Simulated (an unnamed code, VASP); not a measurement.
Two plane-wave programs on Ca2SiN2

```
CELL_PARAMETERS angstrom
6.21572 0.00000 0.00000
0.00000 6.21572 0.00000
0.00000 0.00000 3.46527
ATOMIC_POSITIONS crystal
Ca 0.64663 0.14663 0.50000
Ca 0.35337 0.85337 0.50000
Ca 0.14663 0.35337 0.50000
Ca 0.85337 0.64663 0.50000
Si 0.00000 0.00000 0.00000
Si 0.50000 0.50000 0.00000
N 0.17811 0.67811 0.00000
N 0.82189 0.32189 0.00000
N 0.67811 0.82189 0.00000
N 0.32189 0.17811 0.00000
```

Change from the starting cell: species swapped into the La2CdAu2 type (P4/mbm, No. 127).

Alike in both runs: functional PBE; k mesh 4 × 4 × 6; occupations gaussian, width 0.1 eV; collinear spin.

The unnamed code relaxed the structure, and its values are those at the end. VASP's run is a single point on that final structure, the one shown.

|  | VASP | unnamed code |
| --- | --- | --- |
| version | VASP 6.6.1 | unnamed code |
| potentials or method | VASP PAW PBE potentials, release 64 (Ca_sv, Si, N) | scalar-relativistic, plane waves, PAW |
| plane-wave cutoff (eV) | 600 | 420 |
| valence electrons in the cell | 68 | 68 |

```csv
,VASP,unnamed code,unnamed code less VASP
gap on the k mesh at the Fermi level (eV),none,none,-
pressure (GPa),0.2,-0.3,-0.49
rms of the force components (eV/Å),0.016,0.009,-0.0076
net moment per atom (μB),0.00,0.00,0.000
```

A gap of «none» marks a metal or a gap that the smearing closes. The unnamed code's warnings: seeded moment not kept.

Cost of the runs:

|  | unnamed code | VASP |
| --- | --- | --- |
| wall time | 11 min | not given |
| run on | 1 thread | 1 core |
| processor | Intel Xeon at 2.5 GHz (Skylake/Cascade Lake) | virtual AMD Turin |
| launch command | `dft run input.yaml --threads 1 --pin off --max-ram 2560MiB --backend cpu --events-out ev --progress --plain --runs-dir out` | `mpirun -np 1 vasp_std > vasp.out` |

Each time is that of a single run on a host shared with other jobs, which can slow it. The unnamed code's time covers its whole relaxation, of 8 steps. The unnamed code was a development build. These times show the scale of the cost.
